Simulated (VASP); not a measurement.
# Pb in VASP: further runs

Pb is run at these levels: PBEsol; tasks: single point.

All numbers are computed with VASP 6.6.1; they aren't measurements. Logs are shortened: lines on timing, memory, paths and dates and some standing lists are left out, and cuts for length are marked.

**1. The cell of the first run**

The cell holds a slab with vacuum, 5 atoms: a = 3.493 Å, b = 3.493 Å, c = 26.879 Å, α = 90.00°, β = 90.00°, γ = 90.00°.

**2. Single point, PBEsol**

INCAR reads:

```
SYSTEM = Pb
  ALGO = Normal
  DIPOL = 0.5 0.5 0.501
  EDIFF = 1E-6
  ENCUT = 520
  GGA = PS
  IDIPOL = 3
  ISIF = 2
  ISMEAR = 0
  LASPH = .TRUE.
  LCHARG = .FALSE.
  LDIPOL = .TRUE.
  LREAL = .FALSE.
  LWAVE = .FALSE.
  NBANDS = 43
  NELM = 80
  PREC = Accurate
  SIGMA = 0.1
```

KPOINTS reads:

```
k-points
0
G
  7 7 1
  0 0 0
```

POSCAR reads:

```
Pb
1.0
    3.4928246600      0.0000000000      0.0000000000
    0.0000000000      3.4928246600      0.0000000000
    0.0000000000      0.0000000000     26.8792002685
Pb
5
Direct
    0.5000000000      0.5000000000      0.3162296465
    0.0000000000      0.0000000000      0.4081148285
    0.5000000000      0.5000000000      0.5024142390
    0.0000000000      0.0000000000      0.5968281089
    0.5000000000      0.5000000000      0.6808916732
```

Potentials or basis: VASP PAW PBE potentials, release 64 (Pb_d).

Command:

```
$ cat potpaw_PBE.64/Pb_d/POTCAR > POTCAR
$ mpirun -np 1 vasp_std > vasp.out
```

OUTCAR:

```text
SYSTEM = Pb
   EDIFF = 1E-6
   ENCUT = 520
   GGA = PS
   ISIF = 2
   ISMEAR = 0
   LASPH = .TRUE.
   LREAL = .FALSE.
   NELM = 80
   PREC = Accurate

 ion  position               nearest neighbor table
   1  0.500  0.500  0.316-   2 3.49   2 3.49   2 3.49   2 3.49
   2  0.000  0.000  0.408-   1 3.49   1 3.49   1 3.49   1 3.49   3 3.54   3 3.54   3 3.54   3 3.54

   3  0.500  0.500  0.502-   2 3.54   2 3.54   2 3.54   2 3.54   4 3.54   4 3.54   4 3.54   4 3.54

   4  0.000  0.000  0.597-   5 3.35   5 3.35   5 3.35   5 3.35   3 3.54   3 3.54   3 3.54   3 3.54

   5  0.500  0.500  0.681-   4 3.35   4 3.35   4 3.35   4 3.35

  LATTYP: Found a simple tetragonal cell.
 ALAT       =     3.4928246600
 C/A-ratio  =     7.6955481265

  Lattice vectors:

 A1 = (   3.4928246600,   0.0000000000,   0.0000000000)
 A2 = (   0.0000000000,   3.4928246600,   0.0000000000)
 A3 = (   0.0000000000,   0.0000000000,  26.8792002685)

Analysis of symmetry for initial positions (statically):
=====================================================================
 Subroutine PRICEL returns:
 Original cell was already a primitive cell.

 Routine SETGRP: Setting up the symmetry group for a
 simple tetragonal supercell.

 Subroutine GETGRP returns: Found  8 space group operations
 (whereof  8 operations were pure point group operations)
 out of a pool of 16 trial point group operations.

The static configuration has the point symmetry C_4v.

Analysis of symmetry for dynamics (positions and initial velocities):
=====================================================================
 Subroutine PRICEL returns:
 Original cell was already a primitive cell.

 Routine SETGRP: Setting up the symmetry group for a
 simple tetragonal supercell.

 Subroutine GETGRP returns: Found  8 space group operations
 (whereof  8 operations were pure point group operations)
 out of a pool of 16 trial point group operations.

The dynamic configuration has the point symmetry C_4v.

 Subroutine INISYM returns: Found  8 space group operations
 (whereof  8 operations are pure point group operations),
 and found     1 'primitive' translations

----------------------------------------------------------------------------------------

                                     Primitive cell

  volume of cell :     327.9215

  direct lattice vectors                    reciprocal lattice vectors
     3.492824660  0.000000000  0.000000000     0.286301231  0.000000000  0.000000000
     0.000000000  3.492824660  0.000000000     0.000000000  0.286301231  0.000000000
     0.000000000  0.000000000 26.879200268     0.000000000  0.000000000  0.037203488

  length of vectors
     3.492824660  3.492824660 26.879200268     0.286301231  0.286301231  0.037203488

  position of ions in fractional coordinates (direct lattice)
     0.500000000  0.500000000  0.316229646
     0.000000000  0.000000000  0.408114828
     0.500000000  0.500000000  0.502414239
     0.000000000  0.000000000  0.596828109
     0.500000000  0.500000000  0.680891673

  ion indices of the primitive-cell ions
   primitive index   ion index
                 1           1
                 2           2
                 3           3
                 4           4
                 5           5

----------------------------------------------------------------------------------------

 KPOINTS: k-points

Automatic generation of k-mesh.
 Grid dimensions read from file:
 generate k-points for:    7    7    1

 Generating k-lattice:

  Cartesian coordinates                     Fractional coordinates (reciprocal lattice)
     0.040900176  0.000000000  0.000000000     0.142857143  0.000000000  0.000000000
     0.000000000  0.040900176  0.000000000     0.000000000  0.142857143  0.000000000
     0.000000000  0.000000000  0.037203488     0.000000000  0.000000000  1.000000000

  Length of vectors
     0.040900176  0.040900176  0.037203488

  Shift w.r.t. Gamma in fractional coordinates (k-lattice)
     0.000000000  0.000000000  0.000000000

 Subroutine IBZKPT returns following result:
 ===========================================

 Found     10 irreducible k-points:

 Following reciprocal coordinates:
            Coordinates               Weight
  0.000000  0.000000  0.000000      1.000000
  0.142857  0.000000  0.000000      4.000000
  0.285714  0.000000  0.000000      4.000000
  0.428571  0.000000  0.000000      4.000000
  0.142857  0.142857  0.000000      4.000000
  0.285714  0.142857  0.000000      8.000000
  0.428571  0.142857  0.000000      8.000000
  0.285714  0.285714  0.000000      4.000000
  0.428571  0.285714  0.000000      8.000000
  0.428571  0.428571  0.000000      4.000000
   k-points           NKPTS =     10   k-points in BZ     NKDIM =     10   number of bands    NBANDS=     43
   number of dos      NEDOS =    301   number of ions     NIONS =      5
   total plane-waves  NPLWV = 156800
   dimension x,y,z NGX =    28 NGY =   28 NGZ =  200
   dimension x,y,z NGXF=    56 NGYF=   56 NGZF=  400
   ions per type =               5
   NGX,Y,Z   is equivalent  to a cutoff of  13.33, 13.33, 12.37 a.u.
   NGXF,Y,Z  is equivalent  to a cutoff of  26.65, 26.65, 24.74 a.u.
 SYSTEM =  Pb
   PREC   = accura    normal or accurate (medium, high low for compatibility)
   ISTART =      0    job   : 0-new  1-cont  2-samecut
   ICHARG =      2    charge: 1-file 2-atom 10-const
   ISPIN  =      1    spin polarized calculation?
   LNONCOLLINEAR =      F non collinear calculations
   LSORBIT =      F    spin-orbit coupling
   LASPH  =      T    aspherical Exc in radial PAW
   ENCUT  =  520.0 eV  38.22 Ry    6.18 a.u.   6.49  6.49 49.98*2*pi/ulx,y,z
   NELM   =     80;   NELMIN=  2; NELMDL= -5     # of ELM steps
   EDIFF  = 0.1E-05   stopping-criterion for ELM
   LREAL  =      F    real-space projection
   EDIFFG = 0.1E-04   stopping-criterion for IOM
   NSW    =      0    number of steps for IOM
   IBRION =     -1    ionic relax: 0-MD 1-quasi-New 2-CG
   NFREE  =      0    steps in history (QN), initial steepest desc. (CG)
   ISIF   =      2    stress and relaxation
   ISYM   =      2    0-nonsym 1-usesym 2-fastsym
   POTIM  = 0.5000    time-step for ionic-motion
   TEBEG  =    0.0;   TEEND  =   0.0 temperature during run
   PSTRESS=    0.0 pullay stress
   NELECT =      70.0000    total number of electrons
   NUPDOWN=      -1.0000    fix difference up-down
   EMIN   =  10.00;   EMAX   =-10.00  energy-range for DOS
   EFERMI =   0.00;   METHOD = LEGACY
   ISMEAR =     0;   SIGMA  =   0.10  broadening in eV -4-tet -1-fermi 0-gaus
   EFERMI_NEDOS =   21; number of points for ismear=-14 and -15
   IALGO  =     38    algorithm
   IMIX   =      4    mixing-type and parameters
     AMIX     =   0.40;   BMIX     =  1.00
     AMIX_MAG =   1.60;   BMIX_MAG =  1.00
  volume/ion in A,a.u.               =      65.58       442.58
  Fermi-wavevector in a.u.,A,eV,Ry     =   0.978402  1.848913 13.024468  0.957271
  Thomas-Fermi vector in A             =   2.109175
   LORBIT       =      0    0 simple, 1 ext, 2 COOP (PROOUT), +10 PAW based schemes
   GGA     = PS    functional components
   LHFCALC =     F    Hartree Fock is set to
   AEXX    =    0.0000 exact exchange contribution
   IVDW    =     0    specifies the selected vdW correction
   LEPSILON=     F    determine dielectric tensor
   LRPA    =     F    only Hartree local field effects (RPA)
 non-spin polarized calculation
 Gauss-broadening in eV      SIGMA  =   0.10
  energy-cutoff  :      520.00
  volume of cell :      327.92
 maximum number of plane-waves:      8891
 NGX is ok and might be reduce to    28

 dipolmoment           0.000000      0.000000     -0.065167 electrons x Angstroem

 number of electron      70.0000001 magnetization

 dipolmoment           0.000000      0.000000      0.004505 electrons x Angstroem

 Free energy of the ion-electron system (eV)
  ---------------------------------------------------
  ext. energy  EPLUGINS =         0.00000000
  ---------------------------------------------------
  free energy    TOTEN  =       -19.26708599 eV

  energy without entropy =      -19.24562878  energy(sigma->0) =      -19.25635738

 E-fermi :   1.3772     XC(G=0):  -5.3522

 val. band max:        1.3425208861   @ k =   0.2857   0.2857   0.0000
 cond. band min:       1.4480061464   @ k =   0.2857   0.1429   0.0000
 fundamental gap:      0.1054852603
 Fermi energy:         1.3771618056

 k-point     1 :       0.0000    0.0000    0.0000
  band No.  band energies     occupation
      1     -16.0123      2.00000
      2     -15.9092      2.00000
      3     -15.8898      2.00000
      4     -15.8881      2.00000
      5     -15.8194      2.00000
      6     -15.7958      2.00000
[... 35 lines left out ...]
     42       5.3473      0.00000
     43       6.0663      0.00000

 k-point     2 :       0.1429    0.0000    0.0000
  band No.  band energies     occupation
      1     -15.9798      2.00000
      2     -15.8797      2.00000
      3     -15.8661      2.00000
      4     -15.8576      2.00000
      5     -15.8115      2.00000
      6     -15.8000      2.00000
[... 35 lines left out ...]
     42       5.5050      0.00000
     43       5.5874      0.00000

 k-point     3 :       0.2857    0.0000    0.0000
  band No.  band energies     occupation
      1     -15.9327      2.00000
      2     -15.8438      2.00000
      3     -15.8421      2.00000
      4     -15.8212      2.00000
      5     -15.7945      2.00000
      6     -15.7814      2.00000
[... 35 lines left out ...]
     42       5.7527      0.00000
     43       6.2151      0.00000

 k-point     4 :       0.4286    0.0000    0.0000
  band No.  band energies     occupation
      1     -15.9105      2.00000
      2     -15.8704      2.00000
      3     -15.8258      2.00000
      4     -15.8102      2.00000
      5     -15.7944      2.00000
      6     -15.7865      2.00000
[... 35 lines left out ...]
     42       6.3387      0.00000
     43       6.8368      0.00000

 k-point     5 :       0.1429    0.1429    0.0000
  band No.  band energies     occupation
      1     -15.9398      2.00000
      2     -15.8517      2.00000
      3     -15.8403      2.00000
      4     -15.8285      2.00000
      5     -15.8182      2.00000
      6     -15.7941      2.00000
[... 35 lines left out ...]
     42       5.1356      0.00000
     43       5.5135      0.00000

 k-point     6 :       0.2857    0.1429    0.0000
  band No.  band energies     occupation
      1     -15.8839      2.00000
      2     -15.8538      2.00000
      3     -15.8105      2.00000
      4     -15.8083      2.00000
      5     -15.8027      2.00000
      6     -15.7934      2.00000
[... 35 lines left out ...]
     42       5.0622      0.00000
     43       5.8762      0.00000

 k-point     7 :       0.4286    0.1429    0.0000
  band No.  band energies     occupation
      1     -15.8759      2.00000
      2     -15.8646      2.00000
      3     -15.8357      2.00000
      4     -15.8165      2.00000
      5     -15.7938      2.00000
      6     -15.7864      2.00000
[... 35 lines left out ...]
     42       5.0839      0.00000
     43       5.1642      0.00000

 k-point     8 :       0.2857    0.2857    0.0000
  band No.  band energies     occupation
      1     -15.8853      2.00000
      2     -15.8493      2.00000
      3     -15.8441      2.00000
      4     -15.8044      2.00000
      5     -15.8035      2.00000
      6     -15.7644      2.00000
[... 35 lines left out ...]
     42       4.0846      0.00000
     43       5.0379      0.00000

 k-point     9 :       0.4286    0.2857    0.0000
  band No.  band energies     occupation
      1     -15.9057      2.00000
      2     -15.8817      2.00000
      3     -15.8780      2.00000
      4     -15.8270      2.00000
      5     -15.8088      2.00000
      6     -15.7918      2.00000
[... 35 lines left out ...]
     42       3.7813      0.00000
     43       3.9688      0.00000

 k-point    10 :       0.4286    0.4286    0.0000
  band No.  band energies     occupation
      1     -15.9336      2.00000
      2     -15.9259      2.00000
      3     -15.9148      2.00000
      4     -15.8409      2.00000
      5     -15.8356      2.00000
      6     -15.8066      2.00000
[... 35 lines left out ...]
     42       2.8434      0.00000
     43       3.0070      0.00000

------------------------ aborting loop because EDIFF is reached ----------------------------------------

 vacuum level on the upper side and lower side of the slab       (xc-potential included)        -0.074        -0.142

  FORCE on cell =-STRESS in cart. coord.  units (eV):
  Direction    XX          YY          ZZ          XY          YZ          ZX
  --------------------------------------------------------------------------------------
  -------------------------------------------------------------------------------------
  Total       -1.5474421     -1.5474421     -0.8492695      0.0000000     -0.0000000      0.0000000
  in kB       -7.5605793     -7.5605793     -4.1494085      0.0000000     -0.0000000      0.0000000
  external PRESSURE =      -6.4235224 kB  Pullay stress =       0.0000000 kB

 VOLUME and BASIS-vectors are now :
 -----------------------------------------------------------------------------
  energy-cutoff  :      520.00
  volume of cell :      327.92
      direct lattice vectors                 reciprocal lattice vectors
     3.492824660  0.000000000  0.000000000     0.286301231  0.000000000  0.000000000
     0.000000000  3.492824660  0.000000000     0.000000000  0.286301231  0.000000000
     0.000000000  0.000000000 26.879200268     0.000000000  0.000000000  0.037203488

 POSITION                                       TOTAL-FORCE (eV/Angst)
 -----------------------------------------------------------------------------------
      1.74641      1.74641      8.50000         0.000000     -0.000000      0.311753
      0.00000      0.00000     10.96980         0.000000     -0.000000     -0.314071
      1.74641      1.74641     13.50449         0.000000      0.000000      0.004322
      0.00000      0.00000     16.04226         0.000000     -0.000000     -0.003086
      1.74641      1.74641     18.30182         0.000000      0.000000      0.001082
 -----------------------------------------------------------------------------------
    total drift:                                0.000000      0.000000     -0.000389

  FREE ENERGIE OF THE ION-ELECTRON SYSTEM (eV)
  ---------------------------------------------------
  free  energy   TOTEN  =       -19.2670859860 eV

  energy  without entropy=      -19.2456287762  energy(sigma->0) =      -19.25635738

 vacuum level on the upper side and lower side of the slab         5.031         4.961
```

Run time: 3.2 min. Hardware: 1 thread of Intel Xeon Platinum 8488C (Sapphire Rapids), shared host; peak memory 0.42 GiB.

What came out:

* Free energy: -19.2671 eV
* Largest force: 0.314 eV/Å
* Band gap on the k mesh: zero (bands 35 and 36 overlap by 3.38 eV)

Forces in eV/Å, atoms in the order of the input:
```
Pb   0.000  0.000  0.312
Pb   0.000  0.000 -0.314
Pb   0.000  0.000  0.004
Pb   0.000  0.000 -0.003
Pb   0.000  0.000  0.001
```

Caveat: the PAW data sets were made with another functional, which shifts forces and pressure a little; spin-orbit coupling is left out, which moves the levels of the heavy elements.

(Part 1 of 2 ends here.)

The gap in the log of VASP goes by the Fermi energy; the results here count the filled bands.